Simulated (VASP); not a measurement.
# Sr4Cd3 in VASP: single point with PBEsol

Aim: the single point of Sr4Cd3 with PBEsol.

Program: VASP 6.6.1. These are calculated values, not measurements. Logs are shortened: lines on timing, memory, paths and dates and some standing lists are left out, and cuts for length are marked.

**1. The cell of the first run**

The cell holds a slab with vacuum, 7 atoms: a = 4.003 Å, b = 4.003 Å, c = 29.009 Å, α = 90.00°, β = 90.00°, γ = 90.00°.

**2. Single point, PBEsol**

File INCAR:

```
ALGO = Normal ; DIPOL = 0.5 0.5 0.498
EDIFF = 1E-6 ; ENCUT = 400
GGA = PS ; GGA_COMPAT = False
IDIPOL = 3 ; ISIF = 2
ISMEAR = 0 ; LASPH = True
LCHARG = True ; LDIPOL = True
LELF = True ; LREAL = False
LVACPOTAV = True ; LVHAR = True
LWAVE = False ; NBANDS = 47
NELM = 120 ; NELMDL = -8
PREC = Accurate ; SIGMA = 0.1
```

File KPOINTS:

```
k-points
0
Gamma
  7 7 1
```

File POSCAR:

```
Sr4Cd3
1.0
    4.0030000000      0.0000000000      0.0000000000
    0.0000000000      4.0030000000      0.0000000000
    0.0000000000      0.0000000000     29.0089998195
Sr Cd
4 3
Direct
    0.5000000000      0.5000000000      0.2930125152
    0.5000000000      0.5000000000      0.4310041683
    0.5000000000      0.5000000000      0.5665522628
    0.5000000000      0.5000000000      0.7013705685
    0.0000000000      0.0000000000      0.3620083366
    0.0000000000      0.0000000000      0.4986715261
    0.0000000000      0.0000000000      0.6359795940
```

Potentials or basis: VASP PAW PBE potentials, release 64 (Sr_sv, Cd).

Run with:

```sh
> cat potpaw_PBE.64/Sr_sv/POTCAR potpaw_PBE.64/Cd/POTCAR > POTCAR
> mpirun -np 1 vasp_std > vasp.out
```

OUTCAR:

```text
EDIFF = 1E-6
   ENCUT = 400
   GGA = PS
   ISIF = 2
   ISMEAR = 0
   LASPH = True
   LREAL = False
   NELM = 120
   NELMDL = -8
   PREC = Accurate

 ion  position               nearest neighbor table
   1  0.500  0.500  0.293-   5 3.47   5 3.47   5 3.47   5 3.47   2 4.00
   2  0.500  0.500  0.431-   6 3.44   6 3.44   6 3.44   6 3.44   5 3.47   5 3.47   5 3.47   5 3.47
                             3 3.93   1 4.00
   3  0.500  0.500  0.567-   6 3.45   6 3.45   6 3.45   6 3.45   7 3.47   7 3.47   7 3.47   7 3.47
                             4 3.91   2 3.93
   4  0.500  0.500  0.701-   7 3.41   7 3.41   7 3.41   7 3.41   3 3.91
   5  0.000  0.000  0.362-   1 3.47   1 3.47   1 3.47   1 3.47   2 3.47   2 3.47   2 3.47   2 3.47

   6  0.000  0.000  0.499-   2 3.44   2 3.44   2 3.44   2 3.44   3 3.45   3 3.45   3 3.45   3 3.45

   7  0.000  0.000  0.636-   4 3.41   4 3.41   4 3.41   4 3.41   3 3.47   3 3.47   3 3.47   3 3.47

  LATTYP: Found a simple tetragonal cell.
 ALAT       =     4.0030000000
 C/A-ratio  =     7.2468148437

  Lattice vectors:

 A1 = (   4.0030000000,   0.0000000000,   0.0000000000)
 A2 = (   0.0000000000,   4.0030000000,   0.0000000000)
 A3 = (   0.0000000000,   0.0000000000,  29.0089998195)

Analysis of symmetry for initial positions (statically):
=====================================================================
 Subroutine PRICEL returns:
 Original cell was already a primitive cell.

 Routine SETGRP: Setting up the symmetry group for a
 simple tetragonal supercell.

 Subroutine GETGRP returns: Found  8 space group operations
 (whereof  8 operations were pure point group operations)
 out of a pool of 16 trial point group operations.

The static configuration has the point symmetry C_4v.

Analysis of symmetry for dynamics (positions and initial velocities):
=====================================================================
 Subroutine PRICEL returns:
 Original cell was already a primitive cell.

 Routine SETGRP: Setting up the symmetry group for a
 simple tetragonal supercell.

 Subroutine GETGRP returns: Found  8 space group operations
 (whereof  8 operations were pure point group operations)
 out of a pool of 16 trial point group operations.

The dynamic configuration has the point symmetry C_4v.

 Subroutine INISYM returns: Found  8 space group operations
 (whereof  8 operations are pure point group operations),
 and found     1 'primitive' translations

----------------------------------------------------------------------------------------

                                     Primitive cell

  volume of cell :     464.8405

  direct lattice vectors                    reciprocal lattice vectors
     4.003000000  0.000000000  0.000000000     0.249812641  0.000000000  0.000000000
     0.000000000  4.003000000  0.000000000     0.000000000  0.249812641  0.000000000
     0.000000000  0.000000000 29.008999820     0.000000000  0.000000000  0.034472061

  length of vectors
     4.003000000  4.003000000 29.008999820     0.249812641  0.249812641  0.034472061

  position of ions in fractional coordinates (direct lattice)
     0.500000000  0.500000000  0.293012515
     0.500000000  0.500000000  0.431004168
     0.500000000  0.500000000  0.566552263
     0.500000000  0.500000000  0.701370569
     0.000000000  0.000000000  0.362008337
     0.000000000  0.000000000  0.498671526
     0.000000000  0.000000000  0.635979594

  ion indices of the primitive-cell ions
   primitive index   ion index
                 1           1
                 2           2
                 3           3
                 4           4
                 5           5
                 6           6
                 7           7

----------------------------------------------------------------------------------------

 KPOINTS: k-points

Automatic generation of k-mesh.
 Grid dimensions read from file:
 generate k-points for:    7    7    1

 Generating k-lattice:

  Cartesian coordinates                     Fractional coordinates (reciprocal lattice)
     0.035687520  0.000000000  0.000000000     0.142857143  0.000000000  0.000000000
     0.000000000  0.035687520  0.000000000     0.000000000  0.142857143  0.000000000
     0.000000000  0.000000000  0.034472061     0.000000000  0.000000000  1.000000000

  Length of vectors
     0.035687520  0.035687520  0.034472061

  Shift w.r.t. Gamma in fractional coordinates (k-lattice)
     0.000000000  0.000000000  0.000000000

 Subroutine IBZKPT returns following result:
 ===========================================

 Found     10 irreducible k-points:

 Following reciprocal coordinates:
            Coordinates               Weight
  0.000000  0.000000  0.000000      1.000000
  0.142857  0.000000  0.000000      4.000000
  0.285714  0.000000  0.000000      4.000000
  0.428571  0.000000  0.000000      4.000000
  0.142857  0.142857  0.000000      4.000000
  0.285714  0.142857  0.000000      8.000000
  0.428571  0.142857  0.000000      8.000000
  0.285714  0.285714  0.000000      4.000000
  0.428571  0.285714  0.000000      8.000000
  0.428571  0.428571  0.000000      4.000000
   k-points           NKPTS =     10   k-points in BZ     NKDIM =     10   number of bands    NBANDS=     47
   number of dos      NEDOS =    301   number of ions     NIONS =      7
   total plane-waves  NPLWV = 150528
   dimension x,y,z NGX =    28 NGY =   28 NGZ =  192
   dimension x,y,z NGXF=    56 NGYF=   56 NGZF=  384
   ions per type =               4   3
   NGX,Y,Z   is equivalent  to a cutoff of  11.63, 11.63, 11.00 a.u.
   NGXF,Y,Z  is equivalent  to a cutoff of  23.26, 23.26, 22.01 a.u.
 SYSTEM =  unknown system
   PREC   = accura    normal or accurate (medium, high low for compatibility)
   ISTART =      0    job   : 0-new  1-cont  2-samecut
   ICHARG =      2    charge: 1-file 2-atom 10-const
   ISPIN  =      1    spin polarized calculation?
   LNONCOLLINEAR =      F non collinear calculations
   LSORBIT =      F    spin-orbit coupling
   LASPH  =      T    aspherical Exc in radial PAW
   ENCUT  =  400.0 eV  29.40 Ry    5.42 a.u.   6.53  6.53 47.31*2*pi/ulx,y,z
   NELM   =    120;   NELMIN=  2; NELMDL= -8     # of ELM steps
   EDIFF  = 0.1E-05   stopping-criterion for ELM
   LREAL  =      F    real-space projection
   EDIFFG = 0.1E-04   stopping-criterion for IOM
   NSW    =      0    number of steps for IOM
   IBRION =     -1    ionic relax: 0-MD 1-quasi-New 2-CG
   NFREE  =      0    steps in history (QN), initial steepest desc. (CG)
   ISIF   =      2    stress and relaxation
   ISYM   =      2    0-nonsym 1-usesym 2-fastsym
   POTIM  = 0.5000    time-step for ionic-motion
   TEBEG  =    0.0;   TEEND  =   0.0 temperature during run
   PSTRESS=    0.0 pullay stress
   NELECT =      76.0000    total number of electrons
   NUPDOWN=      -1.0000    fix difference up-down
   EMIN   =  10.00;   EMAX   =-10.00  energy-range for DOS
   EFERMI =   0.00;   METHOD = LEGACY
   ISMEAR =     0;   SIGMA  =   0.10  broadening in eV -4-tet -1-fermi 0-gaus
   EFERMI_NEDOS =   21; number of points for ismear=-14 and -15
   IALGO  =     38    algorithm
   IMIX   =      4    mixing-type and parameters
     AMIX     =   0.40;   BMIX     =  1.00
     AMIX_MAG =   1.60;   BMIX_MAG =  1.00
  volume/ion in A,a.u.               =      66.41       448.13
  Fermi-wavevector in a.u.,A,eV,Ry     =   0.895182  1.691649 10.903042  0.801351
  Thomas-Fermi vector in A             =   2.017482
   LORBIT       =      0    0 simple, 1 ext, 2 COOP (PROOUT), +10 PAW based schemes
   GGA     = PS    functional components
   LHFCALC =     F    Hartree Fock is set to
   AEXX    =    0.0000 exact exchange contribution
   IVDW    =     0    specifies the selected vdW correction
   LEPSILON=     F    determine dielectric tensor
   LRPA    =     F    only Hartree local field effects (RPA)
 non-spin polarized calculation
 Gauss-broadening in eV      SIGMA  =   0.10
  energy-cutoff  :      400.00
  volume of cell :      464.84
 maximum number of plane-waves:      8535
 NGX is ok and might be reduce to    28
   NGX = 13   NGY = 13   NGZ = 95

 dipolmoment           0.000000      0.000000      0.003949 electrons x Angstroem

 number of electron      75.9999999 magnetization

 dipolmoment           0.000000      0.000000     -0.002312 electrons x Angstroem

 Free energy of the ion-electron system (eV)
  ---------------------------------------------------
  ext. energy  EPLUGINS =         0.00000000
  ---------------------------------------------------
  free energy    TOTEN  =       -12.21260505 eV

  energy without entropy =      -12.19129656  energy(sigma->0) =      -12.20195081

 E-fermi :  -0.2525     XC(G=0):  -5.2560

 val. band max:       -0.2697816418   @ k =   0.2857   0.2857   0.0000
 cond. band min:      -0.2507009151   @ k =   0.4286   0.2857   0.0000
 fundamental gap:      0.0190807267
 Fermi energy:        -0.2524778215

 k-point     1 :       0.0000    0.0000    0.0000
  band No.  band energies     occupation
      1     -36.6629      2.00000
      2     -36.5922      2.00000
      3     -35.8290      2.00000
      4     -35.8200      2.00000
      5     -18.7429      2.00000
      6     -18.6915      2.00000
[... 39 lines left out ...]
     46       2.1001      0.00000
     47       2.4189      0.00000

 k-point     2 :       0.1429    0.0000    0.0000
  band No.  band energies     occupation
      1     -36.6608      2.00000
      2     -36.5901      2.00000
      3     -35.8267      2.00000
      4     -35.8177      2.00000
      5     -18.7383      2.00000
      6     -18.6867      2.00000
[... 39 lines left out ...]
     46       2.1084      0.00000
     47       2.2684      0.00000

 k-point     3 :       0.2857    0.0000    0.0000
  band No.  band energies     occupation
      1     -36.6560      2.00000
      2     -36.5852      2.00000
      3     -35.8216      2.00000
      4     -35.8127      2.00000
      5     -18.7281      2.00000
      6     -18.6836      2.00000
[... 39 lines left out ...]
     46       2.1678      0.00000
     47       2.3825      0.00000

 k-point     4 :       0.4286    0.0000    0.0000
  band No.  band energies     occupation
      1     -36.6521      2.00000
      2     -36.5813      2.00000
      3     -35.8175      2.00000
      4     -35.8087      2.00000
      5     -18.7519      2.00000
      6     -18.7196      2.00000
[... 39 lines left out ...]
     46       1.8946      0.00000
     47       2.1536      0.00000

 k-point     5 :       0.1429    0.1429    0.0000
  band No.  band energies     occupation
      1     -36.6586      2.00000
      2     -36.5879      2.00000
      3     -35.8244      2.00000
      4     -35.8155      2.00000
      5     -18.7339      2.00000
      6     -18.6821      2.00000
[... 39 lines left out ...]
     46       1.8287      0.00000
     47       2.0437      0.00000

 k-point     6 :       0.2857    0.1429    0.0000
  band No.  band energies     occupation
      1     -36.6539      2.00000
      2     -36.5831      2.00000
      3     -35.8193      2.00000
      4     -35.8105      2.00000
      5     -18.7239      2.00000
      6     -18.6792      2.00000
[... 39 lines left out ...]
     46       1.9390      0.00000
     47       2.0871      0.00000

 k-point     7 :       0.4286    0.1429    0.0000
  band No.  band energies     occupation
      1     -36.6501      2.00000
      2     -36.5792      2.00000
      3     -35.8153      2.00000
      4     -35.8065      2.00000
      5     -18.7469      2.00000
      6     -18.7157      2.00000
[... 39 lines left out ...]
     46       1.9056      0.00000
     47       1.9381      0.00000

 k-point     8 :       0.2857    0.2857    0.0000
  band No.  band energies     occupation
      1     -36.6492      2.00000
      2     -36.5783      2.00000
      3     -35.8143      2.00000
      4     -35.8056      2.00000
      5     -18.7146      2.00000
      6     -18.6716      2.00000
[... 39 lines left out ...]
     46       1.9949      0.00000
     47       2.0686      0.00000

 k-point     9 :       0.4286    0.2857    0.0000
  band No.  band energies     occupation
      1     -36.6454      2.00000
      2     -36.5745      2.00000
      3     -35.8103      2.00000
      4     -35.8016      2.00000
      5     -18.7356      2.00000
      6     -18.7069      2.00000
[... 39 lines left out ...]
     46       1.9200      0.00000
     47       2.0471      0.00000

 k-point    10 :       0.4286    0.4286    0.0000
  band No.  band energies     occupation
      1     -36.6416      2.00000
      2     -36.5707      2.00000
      3     -35.8063      2.00000
      4     -35.7976      2.00000
      5     -18.7271      2.00000
      6     -18.7261      2.00000
[... 39 lines left out ...]
     46       2.0866      0.00000
     47       2.1344      0.00000

------------------------ aborting loop because EDIFF is reached ----------------------------------------

  FORCE on cell =-STRESS in cart. coord.  units (eV):
  Direction    XX          YY          ZZ          XY          YZ          ZX
  --------------------------------------------------------------------------------------
  -------------------------------------------------------------------------------------
  Total       -0.7834760     -0.7834760     -0.6882418      0.0000000     -0.0000000     -0.0000000
  in kB       -2.7004263     -2.7004263     -2.3721802      0.0000000     -0.0000000     -0.0000000
  external PRESSURE =      -2.5910109 kB  Pullay stress =       0.0000000 kB

 VOLUME and BASIS-vectors are now :
 -----------------------------------------------------------------------------
  energy-cutoff  :      400.00
  volume of cell :      464.84
      direct lattice vectors                 reciprocal lattice vectors
     4.003000000  0.000000000  0.000000000     0.249812641  0.000000000  0.000000000
     0.000000000  4.003000000  0.000000000     0.000000000  0.249812641  0.000000000
     0.000000000  0.000000000 29.008999820     0.000000000  0.000000000  0.034472061

 POSITION                                       TOTAL-FORCE (eV/Angst)
 -----------------------------------------------------------------------------------
      2.00150      2.00150      8.50000        -0.000000      0.000000      0.158479
      2.00150      2.00150     12.50300        -0.000000      0.000000     -0.042375
      2.00150      2.00150     16.43511        -0.000000     -0.000000     -0.011096
      2.00150      2.00150     20.34606        -0.000000      0.000000      0.014560
      0.00000      0.00000     10.50150         0.000000      0.000000     -0.122102
      0.00000      0.00000     14.46596        -0.000000      0.000000      0.000138
      0.00000      0.00000     18.44913        -0.000000      0.000000      0.002396
 -----------------------------------------------------------------------------------
    total drift:                               -0.000000      0.000000     -0.000993

  FREE ENERGIE OF THE ION-ELECTRON SYSTEM (eV)
  ---------------------------------------------------
  free  energy   TOTEN  =       -12.2126050524 eV

  energy  without entropy=      -12.1912965613  energy(sigma->0) =      -12.20195081

 vacuum level on the upper side and lower side of the slab         2.665         2.690
```

Run time: 13 min. Hardware: 1 thread of Intel Xeon Platinum 8259CL at 2.50GHz (Skylake/Cascade Lake), shared host; peak memory 0.41 GiB.

Results:

```yaml
Free_energy: -12.2126 eV
Largest_force: 0.158 eV/Å
Band_gap_on_the_k_mesh: zero (bands 38 and 39 overlap by 1.13 eV)
```

Forces in eV/Å, atoms in the order of the input:
```
Sr   0.000  0.000  0.158
Sr   0.000  0.000 -0.042
Sr   0.000  0.000 -0.011
Sr   0.000  0.000  0.015
Cd   0.000  0.000 -0.122
Cd   0.000  0.000  0.000
Cd   0.000  0.000  0.002
```

Levels at points of the mesh, in eV from the Fermi level:
```csv
k point,band 36,band 37,band 38,band 39,band 40,band 41
"(0.00, 0.00, 0.00)",-1.47,-0.29,0.51,0.96,1.17,1.19
```

Caveat: the PAW data sets were made with another functional, which shifts forces and pressure a little.
